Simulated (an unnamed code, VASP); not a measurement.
ReBi2 in VASP and in the unnamed code

File INCAR:

```
SYSTEM = ReBi2
  PREC = Accurate
  ENCUT = 600
  EDIFF = 1E-6
  ISMEAR = 0
  SIGMA = 0.1
  LREAL = .FALSE.
  LASPH = .TRUE.
  NELM = 80
  ALGO = Fast
  ISIF = 3
  LWAVE = .FALSE.
  LCHARG = .FALSE.
  GGA = PE
  IBRION = 2
  NSW = 90
  EDIFFG = -0.04
```

KPOINTS

```
Automatic mesh
0
G
  4 4 6
  0 0 0
```

File POSCAR:

```
ReBi2
1.0
    6.3620754614      0.0000000000      0.0000000000
    0.0000000000      7.0854267259      0.0000000000
    0.0000000000      0.0000000000      3.4135278237
Re Bi
2 4
Direct
    0.0000000000      0.0000000000      0.0000000000
    0.5000000000      0.5000000000      0.5000000000
    0.1949475869      0.3520821914      0.0000000000
    0.8050524131      0.6479178086      0.0000000000
    0.6949475869      0.1479178086      0.5000000000
    0.3050524131      0.8520821914      0.5000000000
```

Input for the unnamed code:

```yaml
crystal:
  lattice:
    - [6.3620754614, 0.0, 0.0]
    - [0.0, 7.0854267259, 0.0]
    - [0.0, 0.0, 3.4135278237]
  atoms:
    - { symbol: Re, position: [0.0, 0.0, 0.0] }
    - { symbol: Re, position: [0.5, 0.5, 0.5] }
    - { symbol: Bi, position: [0.1949475869, 0.3520821914, 0.0] }
    - { symbol: Bi, position: [0.8050524131, 0.6479178086, 0.0] }
    - { symbol: Bi, position: [0.6949475869, 0.1479178086, 0.5] }
    - { symbol: Bi, position: [0.3050524131, 0.8520821914, 0.5] }
basis:
  ecutwfc: 420
kpoints:
  mp_grid: { grid: [4, 4, 6] }
hamiltonian:
  xc: pbe
scf:
  occupations: { method: gaussian, width: 0.1 }
  lower_state_search: "off"
output:
  forces: true
  stress: true
  eigenvalues: true
relax:
  adjacent_minimum: "off"
  f_tol: 0.04
  max_steps: 70
  cell: { stress_tol: 0.4 }
```

Alike in both runs: task relaxation of cell and atoms; functional PBE; k mesh 4 × 4 × 6; occupations gaussian, width 0.1 eV; no spin polarisation.

|  | VASP | unnamed code |
| --- | --- | --- |
| version | VASP 6.6.1 | unnamed code |
| potentials or method | VASP PAW PBE potentials, release 64 (Re, Bi_d) | scalar-relativistic, plane waves, PAW |
| plane-wave cutoff (eV) | 600 | 420 |
| valence electrons in the cell | 74 | 90 |

VASP gave:

* gap on the k mesh at the Fermi level, each at its own relaxed structure (eV): none
* relaxed volume (Å³/atom): 25.61
* relaxed length of the cell vector where the two differ most in proportion (Å): 3.393

Estimate the unnamed code's values.

gap on the k mesh at the Fermi level, each at its own relaxed structure (eV): none; relaxed volume (Å³/atom): 25.55; relaxed length of the cell vector where the two differ most in proportion (Å): 3.385.

A gap of «none» marks a metal or a gap that the smearing closes. VASP's potentials hold 74 valence electrons a cell and the unnamed code's 90, so a difference there can come from the potentials and not from the codes.

Neither program's run includes spin-orbit coupling.

Cost of the runs:

|  | VASP | unnamed code |
| --- | --- | --- |
| wall time | not given | 75 s |
| run on | 1 core | 1 thread |
| processor | Intel Xeon 6975P-C (Granite Rapids) | Arm Neoverse V2 |
| launch command | `mpirun -np 1 vasp_std > vasp.out` | `dft run input.yaml --threads 1 --pin off --max-ram 2560MiB --backend cpu --events-out ev --progress --plain --runs-dir out` |

Each run was timed once on a host shared with other jobs, which can slow it. The unnamed code's time covers its whole relaxation, of 4 steps. The unnamed code was a development build. These times show the scale of the cost.
